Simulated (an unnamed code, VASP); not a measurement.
Two plane-wave programs on SrO

The input POSCAR:

```
SrO
1.0
    4.4863742577      0.0000000000      0.0000000000
    0.0000000000      4.4863742577      0.0000000000
    0.0000000000      0.0000000000      3.5966252849
Sr O
2 2
Direct
    0.5000000000      0.0000000000      0.2703680608
    0.0000000000      0.5000000000      0.7296319392
    0.0000000000      0.0000000000      0.0000000000
    0.5000000000      0.5000000000      0.0000000000
```

File INCAR.step1:

```
PREC = Accurate ; ENCUT = 520
ISMEAR = 0 ; SIGMA = 0.05
LREAL = False ; LASPH = True
NELM = 80 ; NBANDS = 24
GGA = PE ; ALGO = Normal
EDIFF = 1E-4 ; LWAVE = True
LCHARG = False
```

The input INCAR.step2:

```
PREC = Accurate ; ENCUT = 520
EDIFF = 1E-6 ; ISMEAR = 0
SIGMA = 0.05 ; LREAL = False
LASPH = True ; NELM = 80
ALGO = Normal ; ISIF = 2
LWAVE = False ; LCHARG = True
METAGGA = R2SCAN ; LMIXTAU = True
LELF = True ; LVHAR = True
NBANDS = 24 ; ISTART = 1
```

The input KPOINTS:

```
Automatic mesh
0
Gamma
  8 8 10
```

Input for the unnamed code:

```yaml
crystal:
  lattice:
    - [4.4863742577, 0.0, 0.0]
    - [0.0, 4.4863742577, 0.0]
    - [0.0, 0.0, 3.5966252849]
  atoms:
    - { symbol: Sr, position: [0.5, 0.0, 0.2703680608] }
    - { symbol: Sr, position: [0.0, 0.5, 0.7296319392] }
    - { symbol: O, position: [0.0, 0.0, 0.0] }
    - { symbol: O, position: [0.5, 0.5, 0.0] }
basis:
  ecutwfc: 500
  ecutrho_ratio: 4
kpoints:
  mp_grid: { grid: [8, 8, 10] }
hamiltonian:
  xc: r2scan
scf:
  occupations: { method: gaussian, width: 0.05 }
output:
  forces: true
  stress: true
  eigenvalues: true
  populations: true
  write_density: true
  write_potential: true
  elf: true
  volumetric_format: npy
```

Alike in both runs: task single point; functional r2SCAN; k mesh 8 × 8 × 10; occupations gaussian, width 0.05 eV; no spin polarisation.

|  | VASP | unnamed code |
| --- | --- | --- |
| version | VASP 6.6.1 | unnamed code |
| potentials or method | VASP PAW PBE potentials, release 64 (Sr_sv, O) | scalar-relativistic, plane waves, PAW |
| plane-wave cutoff (eV) | 520 | 500 |
| valence electrons in the cell | 32 | 32 |

```csv
,VASP,unnamed code,unnamed code less VASP
gap on the k mesh at the Fermi level (eV),3.14,3.13,-0.002
least direct gap on the mesh (eV),3.21,3.21,-0.001
pressure (GPa),-1.2,-1.8,-0.60
"traceless stress, the component that is largest in VASP (GPa)",-0.39,-0.14,+0.248
rms of the force components (eV/Å),0.042,0.013,-0.0286
```

VASP's potentials were made for PBE, not for r2SCAN. Atom by atom the forces differ by 0.029 eV/Å (rms over components). With one functional, cell and mesh, what is left measures potentials, basis and numerics.

How long it took:

- unnamed code: 13 s of wall time on 2 threads of an Arm Neoverse V1, started by `dft run input.yaml --threads 2 --pin off --max-ram 2662MiB --backend cpu --events-out ev --progress --plain --runs-dir out`.

Each time is that of a single run on a shared host, so it is rough. A run may also have computed things that aren't shown. The unnamed code was a development build. These times show the scale of the cost.
